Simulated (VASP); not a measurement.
Write the native input for VASP 6.6.1 that does the following.

| Property | Result |
| --- | --- |
| Task | single point |
| Functional | PBE |
| Potentials or basis | VASP PAW PBE potentials, release 64 (W_sv, C, S) |
| Cutoff | 520 eV |
| k mesh | 7 × 7 × 1 |
| Occupations | fermi-dirac, width 0.1 eV |
| Spin | no spin polarisation |
| Dipole correction | yes |
| Further INCAR settings | ALGO = Normal; EDIFF = 1e-06; NBANDS = 29; NELMDL = -8 |

The structure of W2C2S lies in POSCAR:

```
W2C2S
1.0
    2.9065000000      0.0000000000      0.0000000000
   -1.4532500000      2.5171030000      0.0000000000
    0.0000000000      0.0000000000     19.2549000000
W C S
2 2 1
Direct
    0.0000000000      0.0000000000      0.3219959595
    0.0000000000      0.0000000000      0.4693143044
    0.6666666667      0.3333333333      0.3956551319
    0.6666666667      0.3333333333      0.5429734769
    0.6666666667      0.3333333333      0.6780040405
```

The input as run:

INCAR

```
  ALGO = Normal
  DIPOL = 0.5 0.5 0.482
  EDIFF = 1E-6
  ENCUT = 520
  GGA = PE
  GGA_COMPAT = F
  IDIPOL = 3
  ISIF = 2
  ISMEAR = -1
  LASPH = T
  LCHARG = F
  LDIPOL = T
  LREAL = F
  LWAVE = F
  NBANDS = 29
  NELM = 120
  NELMDL = -8
  PREC = Accurate
  SIGMA = 0.1
```

KPOINTS

```
k-points
0
Gamma
  7 7 1
```

Potentials or basis: VASP PAW PBE potentials, release 64 (W_sv, C, S).

Run with:

```console
$ cat potpaw_PBE.64/W_sv/POTCAR potpaw_PBE.64/C/POTCAR potpaw_PBE.64/S/POTCAR > POTCAR
$ mpirun -np 1 vasp_std > vasp.out
```

Results of the run:

| Item | Value |
| --- | --- |
| Largest force | 4.152 eV/Å |
| Band gap on the k mesh | zero (bands 21 and 22 overlap by 0.83 eV) |

Caveat: spin-orbit coupling is left out, which moves the levels of the heavy elements.

Wall time 90 s on 1 thread of Intel Xeon 8481C, on a shared host, peak memory 0.28 GiB.
